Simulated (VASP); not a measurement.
Ni:

```xyz
1
Lattice="2.2776 0.0000 0.0000 0.0000 2.2776 0.0000 0.0000 0.0000 2.2776" Properties=species:S:1:pos:R:3 pbc="T T T"
Ni    0.0000    0.0000    0.0000
```

| Property | Result |
| --- | --- |
| Program | VASP 6.6.1 |
| Task | relaxation of cell and atoms |
| Functional | LDA |
| Potentials or basis | VASP PAW LDA potentials, release 64 (Ni) |
| Cutoff | 600 eV |
| k mesh | 14 × 14 × 14 |
| Occupations | fermi-dirac, width 0.1 eV |
| Spin | no spin polarisation |

At the start: pressure -4.6 GPa; volume 11.81 Å³/atom.

Q: How do energy, volume and symmetry change on relaxing?

A: Over 3 steps the energy falls by 4.4 meV/atom and the volume is 11.51 Å³/atom (-2.6 %); space group Pm-3m (No. 221, to 0.05 Å).

Step by step:
```tsv
step	energy change (eV)	largest force (eV/Å)	pressure (GPa)	volume (Å³)
1	0.0000	0.0000	-4.57	11.81
2	-0.0007	0.0000	4.59	11.25
3	-0.0044	0.0000	-0.01	11.51
```

Final structure:
```yaml
crystal:
  lattice:
    - [2.25801, 0.00000, 0.00000]
    - [0.00000, 2.25801, 0.00000]
    - [0.00000, 0.00000, 2.25801]
  atoms:
    - { symbol: Ni, position: [0.00000, 0.00000, 0.00000] }
```

Caveat: the run has no spin polarisation.

Timing: the LDA cell relaxation behind this took 9.2 s of wall time on one MPI rank of Intel Xeon 6975P-C (Granite Rapids). The command was `mpirun -np 1 vasp_std > vasp.out`. The host was shared with other jobs.
